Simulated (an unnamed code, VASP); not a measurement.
One calculation of Si, two programs

File POSCAR:

```
Si
1.0
    0.0000000000      2.7346886907      2.7346886907
    2.7346886907      0.0000000000      2.7346886907
    2.7346886907      2.7346886907      0.0000000000
Si
2
Direct
    0.0000000000      0.0000000000      0.0000000000
    0.2500000000      0.2500000000      0.2500000000
```

Contents of INCAR.step1:

```
ALGO = Normal
EDIFF = 1E-5
ENCUT = 450
GGA = PE
GGA_COMPAT = False
ISIF = 2
ISMEAR = 0
KPAR = 8
LASPH = True
LREAL = False
LWAVE = True
NBANDS = 11
NELM = 120
PREC = Accurate
SIGMA = 0.02
```

The input INCAR.step2:

```
ALGO = Normal
EDIFF = 1E-6
ENCUT = 450
GGA = PE
GGA_COMPAT = False
HFSCREEN = 0.2079
ISIF = 2
ISMEAR = 0
ISTART = 1
KPAR = 8
LASPH = True
LCHARG = True
LHFCALC = True
LREAL = False
LVHAR = True
LWAVE = False
NBANDS = 11
NELM = 120
PREC = Accurate
PRECFOCK = Normal
SIGMA = 0.02
```

The input KPOINTS:

```
k-points
0
Gamma
  8 8 8
```

Input for the unnamed code:

```yaml
crystal:
  lattice:
    - [0.0, 2.7346886907, 2.7346886907]
    - [2.7346886907, 0.0, 2.7346886907]
    - [2.7346886907, 2.7346886907, 0.0]
  atoms:
    - { symbol: Si, position: [0.0, 0.0, 0.0] }
    - { symbol: Si, position: [0.25, 0.25, 0.25] }
basis:
  ecutwfc: 420
kpoints:
  mp_grid: { grid: [8, 8, 8] }
  band_path:
    path:
      - [[0.0, 0.0, 0.0], [0.5, 0.0, 0.5], [0.625, 0.25, 0.625]]
      - [[0.375, 0.375, 0.75], [0.0, 0.0, 0.0], [0.5, 0.5, 0.5], [0.5, 0.25, 0.75], [0.5, 0.0, 0.5]]
    npoints: 4
hamiltonian:
  xc: hse06
scf:
  occupations: { method: gaussian, width: 0.02 }
output:
  forces: true
  stress: true
  eigenvalues: true
  populations: true
  dos: { projected: true, de: 0.02 }
  bader: false
  write_density: true
  write_potential: true
  elf: true
  volumetric_format: npy
```

Alike in both runs: task single point; functional HSE06; k mesh 8 × 8 × 8; occupations gaussian, width 0.02 eV; no spin polarisation.

|  | VASP | unnamed code |
| --- | --- | --- |
| version | VASP 6.6.1 | unnamed code |
| potentials or method | VASP PAW PBE potentials, release 64 (Si) | scalar-relativistic, plane waves, PAW |
| plane-wave cutoff (eV) | 450 | 420 |
| valence electrons in the cell | 8 | 8 |

The unnamed code gave:

```
gap on the k mesh at the Fermi level (eV) : 1.21
least direct gap on the mesh (eV)         : 3.30
pressure (GPa)                            : -1.6
```

Question: Which values does VASP return?

Answer: gap on the k mesh at the Fermi level (eV): 1.22; least direct gap on the mesh (eV): 3.31; pressure (GPa): -1.9.

The unnamed code's warnings: stress exchange threshold loose, stress scf threshold loose.

Run times:

|  | unnamed code | VASP |
| --- | --- | --- |
| wall time | 7.0 min | not given |
| run on | 1 thread | 8 cores (one MPI rank each) |
| processor | Arm Neoverse V2 | Intel Xeon Platinum 8259CL (Skylake/Cascade Lake) |
| launch command | `dft run input.yaml --threads 1 --pin off --max-ram 2560MiB --backend cpu --events-out ev --progress --plain --runs-dir out` | `mpirun -np 8 vasp_std > vasp.out` |

Each time is that of a single run on a host shared with other jobs, which can slow it. A run may also have computed things that aren't shown. The unnamed code was a development build. These times show the scale of the cost.
